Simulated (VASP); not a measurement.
# Co (Fm-3m) in VASP: further runs

Runs on Co. Level: LDA. Tasks: single point.

All numbers are computed with VASP 6.6.1; they aren't measurements. Logs are shortened: lines on timing, memory, paths and dates and some standing lists are left out, and cuts for length are marked.

## Step 1: The cell of the first run

The structure is cubic, space group Fm-3m (No. 225). The conventional cell has a = 3.375 Å, b = 3.375 Å, c = 3.375 Å, α = 90.00°, β = 90.00°, γ = 90.00°. Within 3.2 Å of Co (site symmetry m-3m) lie 12 Co at 2.39 Å.

## Step 2: Single point, LDA

File INCAR:

```
PREC = Accurate
ENCUT = 520
EDIFF = 1E-6
ISMEAR = -1
SIGMA = 0.1
LREAL = F
LASPH = T
NELM = 100
ALGO = Normal
ISIF = 2
LWAVE = F
LCHARG = F
GGA = CA
NBANDS = 10
```

File KPOINTS:

```
regular mesh
0
Gamma
  18 18 18
```

File POSCAR:

```
Co
1.0
    0.0000000000      1.6876096372      1.6876096372
    1.6876096372      0.0000000000      1.6876096372
    1.6876096372      1.6876096372      0.0000000000
Co
1
Direct
    0.0000000000      0.0000000000      0.0000000000
```

Potentials or basis: VASP PAW LDA potentials, release 64 (Co).

Launch:

```bash
$ cat potpaw_LDA.64/Co/POTCAR > POTCAR
$ mpirun -np 1 vasp_std > vasp.out
```

OUTCAR:

```text
PREC = Accurate
   ENCUT = 520
   EDIFF = 1E-6
   ISMEAR = -1
   LREAL = F
   LASPH = T
   NELM = 100
   ISIF = 2
   GGA = CA

 ion  position               nearest neighbor table
   1  0.000  0.000  0.000-

  LATTYP: Found a face centered cubic cell.
 ALAT       =     3.3752192744

  Lattice vectors:

 A1 = (   0.0000000000,   1.6876096372,   1.6876096372)
 A2 = (   1.6876096372,   0.0000000000,   1.6876096372)
 A3 = (   1.6876096372,   1.6876096372,   0.0000000000)

Analysis of symmetry for initial positions (statically):
=====================================================================
 Subroutine PRICEL returns:
 Original cell was already a primitive cell.

 Routine SETGRP: Setting up the symmetry group for a
 face centered cubic supercell.

 Subroutine GETGRP returns: Found 48 space group operations
 (whereof 48 operations were pure point group operations)
 out of a pool of 48 trial point group operations.

The static configuration has the point symmetry O_h .

Analysis of symmetry for dynamics (positions and initial velocities):
=====================================================================
 Subroutine PRICEL returns:
 Original cell was already a primitive cell.

 Routine SETGRP: Setting up the symmetry group for a
 face centered cubic supercell.

 Subroutine GETGRP returns: Found 48 space group operations
 (whereof 48 operations were pure point group operations)
 out of a pool of 48 trial point group operations.

The dynamic configuration has the point symmetry O_h .

 Subroutine INISYM returns: Found 48 space group operations
 (whereof 48 operations are pure point group operations),
 and found     1 'primitive' translations

----------------------------------------------------------------------------------------

                                     Primitive cell

  volume of cell :       9.6127

  direct lattice vectors                    reciprocal lattice vectors
     0.000000000  1.687609637  1.687609637    -0.296277047  0.296277047  0.296277047
     1.687609637  0.000000000  1.687609637     0.296277047 -0.296277047  0.296277047
     1.687609637  1.687609637  0.000000000     0.296277047  0.296277047 -0.296277047

  length of vectors
     2.386640437  2.386640437  2.386640437     0.513166899  0.513166899  0.513166899

  position of ions in fractional coordinates (direct lattice)
     0.000000000  0.000000000  0.000000000

  ion indices of the primitive-cell ions
   primitive index   ion index
                 1           1

----------------------------------------------------------------------------------------

 KPOINTS: regular mesh

Automatic generation of k-mesh.
 Grid dimensions read from file:
 generate k-points for:   18   18   18

 Generating k-lattice:

  Cartesian coordinates                     Fractional coordinates (reciprocal lattice)
    -0.016459836  0.016459836  0.016459836     0.055555556  0.000000000  0.000000000
     0.016459836 -0.016459836  0.016459836     0.000000000  0.055555556  0.000000000
     0.016459836  0.016459836 -0.016459836     0.000000000  0.000000000  0.055555556

  Length of vectors
     0.028509272  0.028509272  0.028509272

  Shift w.r.t. Gamma in fractional coordinates (k-lattice)
     0.000000000  0.000000000  0.000000000

 Subroutine IBZKPT returns following result:
 ===========================================

 Found    195 irreducible k-points:

 Following reciprocal coordinates:
            Coordinates               Weight
  0.000000  0.000000  0.000000      1.000000
  0.055556  0.000000  0.000000      8.000000
  0.111111  0.000000  0.000000      8.000000
  0.166667  0.000000  0.000000      8.000000
  0.222222  0.000000  0.000000      8.000000
  0.277778  0.000000  0.000000      8.000000
[... 16 lines left out ...]
 -0.277778  0.055556  0.000000     24.000000
 -0.222222  0.055556  0.000000     24.000000
 [... further k-points ...]
   k-points           NKPTS =    195   k-points in BZ     NKDIM =    195   number of bands    NBANDS=     10
   number of dos      NEDOS =    301   number of ions     NIONS =      1
   total plane-waves  NPLWV =   5832
   dimension x,y,z NGX =    18 NGY =   18 NGZ =   18
   dimension x,y,z NGXF=    36 NGYF=   36 NGZF=   36
   ions per type =               1
   NGX,Y,Z   is equivalent  to a cutoff of  12.54, 12.54, 12.54 a.u.
   NGXF,Y,Z  is equivalent  to a cutoff of  25.08, 25.08, 25.08 a.u.
 SYSTEM =  unknown system
   PREC   = accura    normal or accurate (medium, high low for compatibility)
   ISTART =      0    job   : 0-new  1-cont  2-samecut
   ICHARG =      2    charge: 1-file 2-atom 10-const
   ISPIN  =      1    spin polarized calculation?
   LNONCOLLINEAR =      F non collinear calculations
   LSORBIT =      F    spin-orbit coupling
   LASPH  =      T    aspherical Exc in radial PAW
   ENCUT  =  520.0 eV  38.22 Ry    6.18 a.u.   4.44  4.44  4.44*2*pi/ulx,y,z
   NELM   =    100;   NELMIN=  2; NELMDL= -5     # of ELM steps
   EDIFF  = 0.1E-05   stopping-criterion for ELM
   LREAL  =      F    real-space projection
   EDIFFG = 0.1E-04   stopping-criterion for IOM
   NSW    =      0    number of steps for IOM
   IBRION =     -1    ionic relax: 0-MD 1-quasi-New 2-CG
   NFREE  =      0    steps in history (QN), initial steepest desc. (CG)
   ISIF   =      2    stress and relaxation
   ISYM   =      2    0-nonsym 1-usesym 2-fastsym
   POTIM  = 0.5000    time-step for ionic-motion
   TEBEG  =    0.0;   TEEND  =   0.0 temperature during run
   PSTRESS=    0.0 pullay stress
   NELECT =       9.0000    total number of electrons
   NUPDOWN=      -1.0000    fix difference up-down
   EMIN   =  10.00;   EMAX   =-10.00  energy-range for DOS
   EFERMI =   0.00;   METHOD = LEGACY
   ISMEAR =    -1;   SIGMA  =   0.10  broadening in eV -4-tet -1-fermi 0-gaus
   EFERMI_NEDOS =   21; number of points for ismear=-14 and -15
   IALGO  =     38    algorithm
   IMIX   =      4    mixing-type and parameters
     AMIX     =   0.40;   BMIX     =  1.00
     AMIX_MAG =   1.60;   BMIX_MAG =  1.00
  volume/ion in A,a.u.               =       9.61        64.87
  Fermi-wavevector in a.u.,A,eV,Ry     =   1.601549  3.026490 34.898406  2.564960
  Thomas-Fermi vector in A             =   2.698510
   LORBIT       =      0    0 simple, 1 ext, 2 COOP (PROOUT), +10 PAW based schemes
   GGA     = CA    functional components
   LHFCALC =     F    Hartree Fock is set to
   AEXX    =    0.0000 exact exchange contribution
   IVDW    =     0    specifies the selected vdW correction
   LEPSILON=     F    determine dielectric tensor
   LRPA    =     F    only Hartree local field effects (RPA)
 non-spin polarized calculation
  energy-cutoff  :      520.00
  volume of cell :        9.61
 maximum number of plane-waves:       271
 NGX is ok and might be reduce to    18
   NGX =  9   NGY =  9   NGZ =  9

 number of electron       9.0000007 magnetization

 Free energy of the ion-electron system (eV)
  ---------------------------------------------------
  ext. energy  EPLUGINS =         0.00000000
  ---------------------------------------------------
  free energy    TOTEN  =        -8.09302065 eV

  energy without entropy =       -8.02508371  energy(sigma->0) =       -8.05905218

 E-fermi :  11.7407     XC(G=0): -14.4802

 val. band max:       11.7372690871   @ k =  -0.3889   0.5000   0.1111
 cond. band min:      11.7431383650   @ k =  -0.3333   0.1667   0.0556
 fundamental gap:      0.0058692779
 Fermi energy:        11.7406639161

 k-point     1 :       0.0000    0.0000    0.0000
  band No.  band energies     occupation
      1       2.2053      2.00000
      2       9.5852      2.00000
      3       9.5852      2.00000
      4       9.5852      2.00000
      5      11.1268      1.99569
      6      11.1268      1.99569
      7      35.8594      0.00000
      8      41.2681      0.00000
      9      41.2681      0.00000
     10      41.2681      0.00000

 k-point     2 :       0.0556    0.0000    0.0000
  band No.  band energies     occupation
      1       2.3406      2.00000
      2       9.5383      2.00000
      3       9.6227      2.00000
      4       9.6227      2.00000
      5      11.1090      1.99640
      6      11.1090      1.99640
      7      35.6984      0.00000
      8      39.7044      0.00000
      9      41.1136      0.00000
     10      41.1136      0.00000

 k-point     3 :       0.1111    0.0000    0.0000
  band No.  band energies     occupation
      1       2.7387      2.00000
      2       9.4114      2.00000
      3       9.7202      2.00000
      4       9.7202      2.00000
      5      11.0706      1.99754
      6      11.0706      1.99754
      7      34.6901      0.00000
      8      37.8300      0.00000
      9      40.7620      0.00000
     10      40.7620      0.00000

 k-point     4 :       0.1667    0.0000    0.0000
  band No.  band energies     occupation
      1       3.3729      2.00000
      2       9.2459      2.00000
      3       9.8294      2.00000
      4       9.8294      2.00000
      5      11.0602      1.99779
      6      11.0602      1.99779
      7      32.3466      0.00000
      8      37.0808      0.00000
      9      40.3714      0.00000
     10      40.3714      0.00000

 k-point     5 :       0.2222    0.0000    0.0000
  band No.  band energies     occupation
      1       4.1859      2.00000
      2       9.1138      2.00000
      3       9.8769      2.00000
      4       9.8769      2.00000
      5      11.1480      1.99468
      6      11.1480      1.99468
      7      29.5879      0.00000
      8      36.5863      0.00000
      9      40.0161      0.00000
     10      40.0161      0.00000

 k-point     6 :       0.2778    0.0000    0.0000
  band No.  band energies     occupation
      1       5.0624      2.00000
      2       9.1337      2.00000
      3       9.8305      2.00000
      4       9.8305      2.00000
      5      11.3563      1.95807
      6      11.3563      1.95807
      7      26.8510      0.00000
      8      36.0047      0.00000
      9      39.7146      0.00000
     10      39.7146      0.00000

 k-point     7 :       0.3333    0.0000    0.0000
  band No.  band energies     occupation
      1       5.8010      2.00000
      2       9.4820      2.00000
      3       9.7300      2.00000
      4       9.7300      2.00000
      5      11.6269      1.51433
      6      11.6269      1.51433
      7      24.2772      0.00000
      8      35.3989      0.00000
      9      39.4643      0.00000
     10      39.4643      0.00000

 k-point     8 :       0.3889    0.0000    0.0000
  band No.  band energies     occupation
      1       6.2277      2.00000
      2       9.6266      2.00000
      3       9.6266      2.00000
      4      10.2473      2.00000
      5      11.8830      0.38841
      6      11.8830      0.38841
      7      21.9994      0.00000
      8      34.8853      0.00000
      9      39.2619      0.00000
     10      39.2619      0.00000

 k-point     9 :       0.4444    0.0000    0.0000
  band No.  band energies     occupation
      1       6.3932      2.00000
      2       9.5531      2.00000
      3       9.5531      2.00000
      4      11.1513      1.99450
      5      12.0631      0.07651
      6      12.0631      0.07651
      7      20.2698      0.00000
      8      34.5474      0.00000
      9      39.1197      0.00000
     10      39.1197      0.00000
[... 118 lines left out ...]
 k-point    19 :       0.5000    0.0556    0.0000
  band No.  band energies     occupation
      1       6.5130      2.00000
      2       9.4466      2.00000
      3       9.5937      2.00000
      4      10.9269      1.99942
      5      12.1320      0.03916
      6      12.8299      0.00004
      7      19.6664      0.00000
      8      34.1051      0.00000
      9      37.9956      0.00000
     10      38.0982      0.00000

 k-point    20 :      -0.4444    0.0556    0.0000
  band No.  band energies     occupation
      1       6.5020      2.00000
      2       9.4651      2.00000
      3       9.5946      2.00000
      4      10.8547      1.99972
      5      12.0453      0.09072
      6      12.7827      0.00006
      7      19.9126      0.00000
      8      34.0759      0.00000
      9      37.7219      0.00000
     10      38.6801      0.00000

 k-point    21 :      -0.3889    0.0556    0.0000
  band No.  band energies     occupation
      1       6.3950      2.00000
      2       9.5371      2.00000
      3       9.6473      2.00000
      4      10.2727      2.00000
      5      11.8412      0.53586
      6      12.4197      0.00225
      7      21.3903      0.00000
      8      34.2243      0.00000
      9      37.6753      0.00000
     10      39.6573      0.00000

 k-point    22 :      -0.3333    0.0556    0.0000
  band No.  band energies     occupation
      1       6.0766      2.00000
      2       9.5449      2.00000
      3       9.6499      2.00000
      4       9.7423      2.00000
      5      11.5564      1.72647
      6      12.0605      0.07842
      7      23.5423      0.00000
      8      34.5163      0.00000
      9      37.9369      0.00000
     10      40.8559      0.00000

 k-point    23 :      -0.2778    0.0556    0.0000
  band No.  band energies     occupation
      1       5.4365      2.00000
      2       9.1133      2.00000
      3       9.7696      2.00000
      4       9.8545      2.00000
      5      11.2484      1.98554
      6      11.7313      1.04677
      7      26.0451      0.00000
      8      34.9057      0.00000
      9      38.4421      0.00000
     10      41.7030      0.00000

 k-point    24 :      -0.2222    0.0556    0.0000
  band No.  band energies     occupation
      1       4.5844      2.00000
      2       9.0287      2.00000
      3       9.8604      2.00000
      4       9.9325      2.00000
      5      10.9976      1.99882
      6      11.4480      1.89831
      7      28.7452      0.00000
      8      35.3512      0.00000
      9      39.0533      0.00000
     10      41.8707      0.00000

 [... further k-points ...]
[... 5 lines left out ...]
  --------------------------------------------------------------------------------------
  -------------------------------------------------------------------------------------
  Total       -0.0521609     -0.0521609     -0.0521609      0.0000000     -0.0000000     -0.0000000
  in kB       -8.6938045     -8.6938045     -8.6938045      0.0000000     -0.0000000     -0.0000000
  external PRESSURE =      -8.6938045 kB  Pullay stress =       0.0000000 kB

 VOLUME and BASIS-vectors are now :
 -----------------------------------------------------------------------------
  energy-cutoff  :      520.00
  volume of cell :        9.61
      direct lattice vectors                 reciprocal lattice vectors
     0.000000000  1.687609637  1.687609637    -0.296277047  0.296277047  0.296277047
     1.687609637  0.000000000  1.687609637     0.296277047 -0.296277047  0.296277047
     1.687609637  1.687609637  0.000000000     0.296277047  0.296277047 -0.296277047

 POSITION                                       TOTAL-FORCE (eV/Angst)
 -----------------------------------------------------------------------------------
      0.00000      0.00000      0.00000         0.000000      0.000000      0.000000
 -----------------------------------------------------------------------------------
    total drift:                               -0.000000     -0.000000     -0.000000

  FREE ENERGIE OF THE ION-ELECTRON SYSTEM (eV)
  ---------------------------------------------------
  free  energy   TOTEN  =        -8.0930206489 eV

  energy  without entropy=       -8.0250837110  energy(sigma->0) =       -8.05905218
```

It took 10 s on 1 thread of Intel Xeon Platinum 8375C at 2.90GHz (Ice Lake), shared host; peak memory 0.13 GiB.

What came out:

```yaml
Free_energy: -8.0930 eV
Pressure: -0.9 GPa
```

Levels at points of the mesh, in eV from the Fermi level:
```
           k point  band 1  band 2  band 3  band 4  band 5  band 6  band 7  band 8  band 9
(0.00, 0.00, 0.00)   -9.54   -2.16   -2.16   -2.16   -0.61   -0.61   24.12   29.53   29.53
(0.50, 0.00, 0.00)   -5.31   -2.21   -2.21   -0.15    0.39    0.39    7.83   22.69   27.33
(0.50, 0.50, 0.00)   -5.32   -4.63    0.39    0.63    0.63    2.95   11.50   16.37   16.37
```

Caveat: the run has no spin polarisation.

## Step 3: Single point, LDA (volume scaled by 1.04)

File INCAR:

```
SYSTEM = Co
  PREC = Accurate
  ENCUT = 520
  EDIFF = 1E-6
  ISMEAR = -1
  SIGMA = 0.1
  LREAL = .FALSE.
  LASPH = .TRUE.
  NELM = 80
  ALGO = Normal
  ISIF = 2
  LWAVE = .FALSE.
  LCHARG = .FALSE.
  NBANDS = 10
```

File KPOINTS:

```
regular mesh
0
G
  18 18 18
  0 0 0
```

File POSCAR:

```
Co
1.0
    0.0000000000      1.7098175739      1.7098175739
    1.7098175739      0.0000000000      1.7098175739
    1.7098175739      1.7098175739      0.0000000000
Co
1
Direct
    0.0000000000      0.0000000000      0.0000000000
```

Potentials or basis: VASP PAW LDA potentials, release 64 (Co).

Launch:

```bash
$ cat potpaw_LDA.64/Co/POTCAR > POTCAR
$ mpirun -np 1 vasp_std > vasp.out
```

It took 10 s on 1 thread of Intel Xeon Platinum 8375C at 2.90GHz (Ice Lake), shared host; peak memory 0.13 GiB.

Results (log left out):

```
Free energy : -8.0773 eV
Pressure    : -11.8 GPa
```

Levels at points of the mesh, in eV from the Fermi level:
| k point | band 1 | band 2 | band 3 | band 4 | band 5 | band 6 | band 7 | band 8 | band 9 |
| --- | --- | --- | --- | --- | --- | --- | --- | --- | --- |
| (0.00, 0.00, 0.00) | -9.27 | -2.03 | -2.03 | -2.03 | -0.58 | -0.58 | 23.83 | 28.93 | 28.93 |
| (0.50, 0.00, 0.00) | -5.06 | -2.08 | -2.08 | -0.11 | 0.37 | 0.37 | 7.48 | 22.41 | 26.61 |
| (0.50, 0.50, 0.00) | -5.03 | -4.37 | 0.37 | 0.59 | 0.59 | 2.89 | 11.09 | 15.97 | 15.97 |

Caveat: the run has no spin polarisation. Spin polarisation is off, so any magnetic state and its effect on volume and gap are missing.

## Step 4: Single point, LDA (volume scaled by 1.08)

File INCAR:

```
ALGO = Normal
EDIFF = 1E-7
ENCUT = 520
ISIF = 2
ISMEAR = -1
LASPH = True
LCHARG = True
LELF = True
LREAL = False
LVHAR = True
LWAVE = False
NBANDS = 10
NELM = 80
PREC = Accurate
SIGMA = 0.1
```

File KPOINTS:

```
k-points
0
Gamma
  18 18 18
```

File POSCAR:

```
Co
1.0
    0.0000000000      1.7314631322      1.7314631322
    1.7314631322      0.0000000000      1.7314631322
    1.7314631322      1.7314631322      0.0000000000
Co
1
Direct
    0.0000000000      0.0000000000      0.0000000000
```

Launch:

```bash
$ cat potpaw_LDA.64/Co/POTCAR > POTCAR
$ mpirun -np 1 vasp_std > vasp.out
```

Wall time 11 s (1 thread of Intel Xeon Platinum 8375C at 2.90GHz (Ice Lake), shared host); peak memory 0.13 GiB.

The run converged. Its results:

| Quantity | Value |
| --- | --- |
| Free energy | -8.0383 eV |
| Pressure | -20.4 GPa |

Levels at points of the mesh, in eV from the Fermi level:
```
           k point  band 1  band 2  band 3  band 4  band 5  band 6  band 7  band 8  band 9
(0.00, 0.00, 0.00)   -9.01   -1.92   -1.92   -1.92   -0.54   -0.54   23.54   28.35   28.35
(0.50, 0.00, 0.00)   -4.82   -1.97   -1.97   -0.06    0.35    0.35    7.16   22.14   25.93
(0.50, 0.50, 0.00)   -4.76   -4.13    0.35    0.56    0.56    2.84   10.70   15.59   15.59
```

Caveat: the run has no spin polarisation.

[end of part 1 of 2]
